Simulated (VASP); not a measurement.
Write the native input for VASP 6.6.1 that does the following.

```
Task                   : single point
Functional             : PBE
Potentials or basis    : VASP PAW PBE potentials, release 64 (Ga_d, Sn_d, O)
Cutoff                 : 600 eV
k mesh                 : 4 × 4 × 2
Occupations            : gaussian, width 0.15 eV
Spin                   : no spin polarisation
Dipole correction      : no
Further INCAR settings : ALGO = Normal; EDIFF = 1e-06; NBANDS = 41
```

The structure of Ga2SnO4 lies in POSCAR:

```
Ga2SnO4
1.0
    3.4925684096      0.0000000000      0.0000000000
   -1.7462842048      3.0246529671      0.0000000000
    0.0000000000      0.0000000000     11.3818491098
Ga Sn O
2 1 4
Direct
    0.0000000000      0.0000000000      0.3454863291
    0.0000000000      0.0000000000      0.6545136709
    0.6666666667      0.3333333333      0.0000000000
    0.3333333333      0.6666666667      0.7031234362
    0.3333333333      0.6666666667      0.2968765638
    0.3333333333      0.6666666667      0.0000000000
    0.0000000000      0.0000000000      0.5000000000
```

The cell was generated, and may not be a known phase.

One way to write it, as run:

INCAR

```
SYSTEM = Ga2SnO4
PREC = Accurate
ENCUT = 600
EDIFF = 1E-6
ISMEAR = 0
SIGMA = 0.15
LREAL = .False.
LASPH = .True.
NELM = 120
ALGO = Normal
ISIF = 2
LWAVE = .False.
LCHARG = .False.
GGA = PE
NBANDS = 41
GGA_COMPAT = .False.
```

KPOINTS

```
Automatic mesh
0
Gamma
  4 4 2
  0 0 0
```

Potentials or basis: VASP PAW PBE potentials, release 64 (Ga_d, Sn_d, O).

Run with:

```sh
$ cat potpaw_PBE.64/Ga_d/POTCAR potpaw_PBE.64/Sn_d/POTCAR potpaw_PBE.64/O/POTCAR > POTCAR
$ mpirun -np 1 vasp_std > vasp.out
```

It gave:

The pressure is 0.3 GPa and the largest force is 0.066 eV/Å. The band gap on the k mesh is zero (bands 32 and 33 overlap by 1.38 eV).

Caveat: the k points lie up to 0.52 Å⁻¹ apart, too coarse for converged energies and pressures of a metal; spin-orbit coupling is left out, which moves the levels of the heavy elements.

It took 69 s on 1 thread of Intel Xeon 8481C, on a shared host, peak memory 0.28 GiB.
